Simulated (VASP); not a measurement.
Wanted: the native input for a VASP 6.6.1 run.

| Property | Result |
| --- | --- |
| Task | single point |
| Functional | PBE |
| Dispersion | D3(BJ) |
| Potentials or basis | VASP PAW PBE potentials, release 64 (C, H, S) |
| Cutoff | 520 eV |
| k mesh | 1 × 1 × 1 |
| Occupations | fermi-dirac, width 0.05 eV |
| Spin | no spin polarisation |
| Dipole correction | no |
| Further INCAR settings | LREAL = Auto; ALGO = Normal; EDIFF = 1e-06; NBANDS = 61 |

The structure of H13C3S2 lies in POSCAR:

```
H13C3S2
1.0
    8.7538210000      0.0000000000      0.0000000000
    0.0000000000      8.7538210000      0.0000000000
    0.0000000000      0.0000000000      8.7538210000
C H S
6 26 4
Direct
    0.6967357455     -0.0347048449      0.1013157569
    0.6107732840      0.1117112173      0.1369002176
    0.3943763529      0.5138327594      0.9499851551
    0.5639365941      0.5064188541      0.8984191018
    0.6661662376      0.1515566745      0.6917550633
    0.7385232117      0.0407821910      0.5816774184
    0.7780488086     -0.0499210573      0.1959601413
    0.6349341619     -0.1452622803      0.1027322811
    0.7612218710     -0.0337795347     -0.0040782191
    0.5379593665      0.1617465105      0.0481275548
    0.5421860922      0.0953412230      0.2433908575
    0.6841126863      0.2100339954      0.1654363277
    0.3449008153      0.6139604637      0.9010807966
    0.3296617557      0.4098324606      0.9082205359
    0.3833069011      0.5150208121      1.0719090555
    0.6240931817      0.4060969490      0.9427311799
    0.5453961190      0.4922878821      0.7690356017
    0.6298506675      0.6046959379      0.9272293779
    0.5590587242      0.1930699748      0.6472944786
    0.6444614300      0.1054168231      0.8163063878
    0.7382147750      0.2539805189      0.6963359201
    0.8486465510      0.0145879154      0.6253040815
    0.6695247710     -0.0618701251      0.5708250146
    0.7512262359      0.0967805944      0.4687438777
    0.1467244989      0.1798757365      0.7662368239
    0.1908423761     -0.0375036227      0.7341137087
   -0.0701636463      0.4725250836      0.9749228366
    0.0569922552      0.3068602842      0.9964220196
    0.2505648676      0.1891631095      0.2580130437
    0.0588200284      0.1036690149      0.1801841733
    1.2114595444      0.4778713204      0.6147029966
    1.1097553857      0.3580836300      0.4466278212
    0.2173793593      0.0654799773      0.8460533977
   -0.0033813805      0.4130996053      1.0921059501
    0.1288580153      0.1107516363      0.3134402680
    1.0783062619      0.4023957081      0.5945746435
```

The input as run:

INCAR

```
PREC = Accurate
ENCUT = 520
EDIFF = 1E-6
ISMEAR = -1
SIGMA = 0.05
LREAL = Auto
LASPH = T
NELM = 120
ALGO = Normal
ISIF = 2
LWAVE = F
LCHARG = T
GGA = PE
IVDW = 12
LELF = T
LVHAR = T
NBANDS = 61
GGA_COMPAT = F
```

KPOINTS

```
regular mesh
0
Gamma
  1 1 1
```

Potentials or basis: VASP PAW PBE potentials, release 64 (C, H, S).

The run is started by

```sh
$ cat potpaw_PBE.64/C/POTCAR potpaw_PBE.64/H/POTCAR potpaw_PBE.64/S/POTCAR > POTCAR
$ mpirun -np 1 vasp_gam > vasp.out
```

It gave:

```yaml
Pressure: 0.1 GPa
Largest_force: 2.871 eV/Å
Band_gap_on_the_k_mesh: 4.40 eV
Dispersion_energy_per_atom: -0.034 eV
```

Caveat: the k points lie up to 0.72 Å⁻¹ apart.

Wall time 4.1 min on 1 thread of Intel Xeon 8259CL, on a shared host, peak memory 0.6 GiB.
